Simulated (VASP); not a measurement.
# GaSb: single point with PBE

The system is GaSb.

```
Ga Sb
1.0
     0.00000    3.10717    3.10717
     3.10717    0.00000    3.10717
     3.10717    3.10717    0.00000
Ga Sb
1 1
Direct
  0.00000 0.00000 0.00000
  0.25000 0.25000 0.25000
```

```
Program                 : VASP 6.6.1
Task                    : single point
Functional              : PBE
Potentials or basis     : VASP PAW PBE potentials, release 64 (Ga_d, Sb)
Cutoff                  : 400 eV
k mesh                  : 12 × 12 × 12
Occupations             : gaussian, width 0.1 eV
Spin                    : no spin polarisation
Dipole correction       : no
k mesh for the DOS      : 18 × 18 × 18
Occupations for the DOS : tetrahedron
Further INCAR settings  : ALGO = Normal; EDIFF = 1e-06
```

```yaml
Valence_electrons_inside_the_program's_atomic_spheres: Ga 11.59; Sb 2.47
```

Levels at points of the mesh, in eV from the Fermi level:
```
           k point  band 6  band 7  band 8  band 9  band 10  band 11  band 12  band 13
(0.00, 0.00, 0.00)  -11.16   -0.29    0.00    0.00     0.00     2.79     2.79     2.79
(0.50, 0.00, 0.00)   -9.65   -6.14   -1.08   -1.08     0.31     3.74     3.74     6.49
(0.50, 0.50, 0.00)   -8.89   -6.61   -2.42   -2.42     0.95     1.34     8.38     8.38
```

It took 2.5 min on 1 thread of Intel Xeon 8481C, on a shared host, peak memory 0.25 GiB.

Caveat: spin-orbit coupling is left out, which moves the levels of the heavy elements.
